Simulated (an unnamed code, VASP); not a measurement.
I in VASP and in the unnamed code

```xyz
3
Lattice="6.8168 0.0000 0.0000 -3.4084 5.9035 0.0000 0.0000 0.0000 2.9152" Properties=species:S:1:pos:R:3 pbc="T T T"
I     0.0000    0.0000    0.0000
I     0.0000    3.9357    1.4576
I     3.4084    1.9678    1.4576
```

Alike in both runs: functional PBEsol; k mesh 9 × 9 × 16; occupations gaussian, width 0.1 eV; no spin polarisation.

The unnamed code relaxed the structure, and its values are those at the end. VASP's run is a single point on that final structure, the one shown.

|  | VASP | unnamed code |
| --- | --- | --- |
| version | VASP 6.6.1 | unnamed code |
| potentials or method | VASP PAW PBE potentials, release 64 (I) | scalar-relativistic, plane waves, PAW |
| plane-wave cutoff (eV) | 520 | 420 |
| valence electrons in the cell | 21 | 51 |

|  | VASP | unnamed code | unnamed code less VASP |
| --- | --- | --- | --- |
| gap on the k mesh at the Fermi level (eV) | none | none | - |
| pressure (GPa) | 0.0 | 0.0 | +0.03 |

VASP's potentials were made for PBE, not for PBEsol. A gap of «none» marks a metal or a gap that the smearing closes. VASP's potentials hold 21 valence electrons a cell and the unnamed code's 51, so a difference there can come from the potentials and not from the codes.

Spin-orbit coupling is off throughout.
